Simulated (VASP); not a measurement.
A run of VASP 6.6.1 is set up as follows.

File INCAR:

```
PREC     = Accurate       # precision mode
ENCUT    = 600            # plane-wave cutoff, eV
EDIFF    = 1E-6           # SCF threshold, eV
ISMEAR   = 1              # smearing method
SIGMA    = 0.2            # smearing width, eV
LREAL    = F              # projectors in reciprocal space
LASPH    = T              # aspherical terms in the spheres
NELM     = 200            # most SCF steps
ALGO     = Normal         # electronic algorithm
ISIF     = 2              # what is computed and relaxed
LWAVE    = F              # write WAVECAR
LCHARG   = F              # write CHGCAR
ISPIN    = 2              # spin polarisation
MAGMOM   = 0.55 -0.04     # initial moments
LORBIT   = 11             # projections on sites
NUPDOWN  = 0.5            # fixed moment
LMAXMIX  = 4              # l up to which the mixer works
GGA      = RP             # functional
IVDW     = 12             # dispersion correction
NBANDS   = 18             # bands
GGA_COMPAT= F
```

Contents of KPOINTS:

```
regular mesh
0
Gamma
  6 6 6
```

Contents of POSCAR:

```
CoO
1.0
   -1.5080000000      1.5080000000      2.1072475400
    1.5080000000     -1.5080000000      2.1072475400
    1.5080000000      1.5080000000     -2.1072475400
Co O
1 1
Direct
    0.0000000000      0.0000000000      0.0000000000
    0.5000000000      0.5000000000      0.0000000000
```

Potentials or basis: VASP PAW PBE potentials, release 64 (Co, O).

Run with:

```console
$ cat potpaw_PBE.64/Co/POTCAR potpaw_PBE.64/O/POTCAR > POTCAR
$ mpirun -np 1 vasp_std > vasp.out
```

Q: Estimate the pressure.

A: 206.2 GPa.

Q: Predict the dispersion energy per atom.

A: -1.099 eV.

Stress tensor (GPa, compression positive):
```
206.44   0.00   0.00
  0.00 206.44   0.00
  0.00   0.00 205.61
```

Caveat: the k points lie up to 0.43 Å⁻¹ apart; three body term missing; the dispersion term is far too large for a dense solid, which distorts pressure and volume; the PAW data sets were made with another functional, which shifts forces and pressure a little; the total moment is fixed, so each spin has its own Fermi level and the state may be an excited one; a cell with one magnetic atom can't hold antiferromagnetic order, which such compounds often take.

Run time: the RPBE+D3(BJ) single point behind this (2 atoms in its input) took 1.8 min of wall time on one MPI rank of Intel Xeon 8259CL. The host was shared with other jobs.
